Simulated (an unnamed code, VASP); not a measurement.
I in VASP and in the unnamed code

```xyz
2
Lattice="-3.1090 3.1090 1.4650 3.1090 -3.1090 1.4650 3.1090 3.1090 -1.4650" Properties=species:S:1:pos:R:3 pbc="T T T"
I     0.0000   -1.5545   -0.3663
I     0.0000    1.5545    0.3663
```

Change from the starting cell: volume scaled by 0.65, PAW files.

Alike in both runs: task single point; functional PBE; k mesh 12 × 12 × 12; occupations fermi-dirac, width 0.1 eV; no spin polarisation.

|  | VASP | unnamed code |
| --- | --- | --- |
| version | VASP 6.6.1 | unnamed code |
| potentials or method | VASP PAW PBE potentials, release 64 (I) | PAW with the unnamed code's default frozen-core files, scalar-relativistic |
| plane-wave cutoff (eV) | 520 | 420 |
| valence electrons in the cell | 14 | 34 |

|  | VASP | unnamed code | unnamed code less VASP |
| --- | --- | --- | --- |
| pressure (GPa) | 19.2 | 19.3 | +0.08 |
| traceless stress, the component that is largest in VASP (GPa) | -0.26 | -0.14 | +0.118 |

The functional is the same, so the differences come from potentials, cutoffs and numerics. VASP's potentials hold 14 valence electrons a cell and the unnamed code's 34, so a difference there can come from the potentials and not from the codes.

Neither program's run includes spin-orbit coupling.

Cost of the runs:

|  | VASP | unnamed code |
| --- | --- | --- |
| wall time | not given | 13 s |
| run on | 1 core | 1 thread |
| processor | Intel Xeon Platinum 8259CL (Skylake/Cascade Lake) | Arm Neoverse V1 |
| launch command | `mpirun -np 1 vasp_std > vasp.out` | `dft run input.yaml --threads 1 --pin off --max-ram 2048MiB --backend cpu --events-out ev --progress --plain --runs-dir out` |

Each run was timed once on a host shared with other jobs, which can slow it. A time includes anything else that the run computed. The unnamed code was a development build. These times show the scale of the cost.
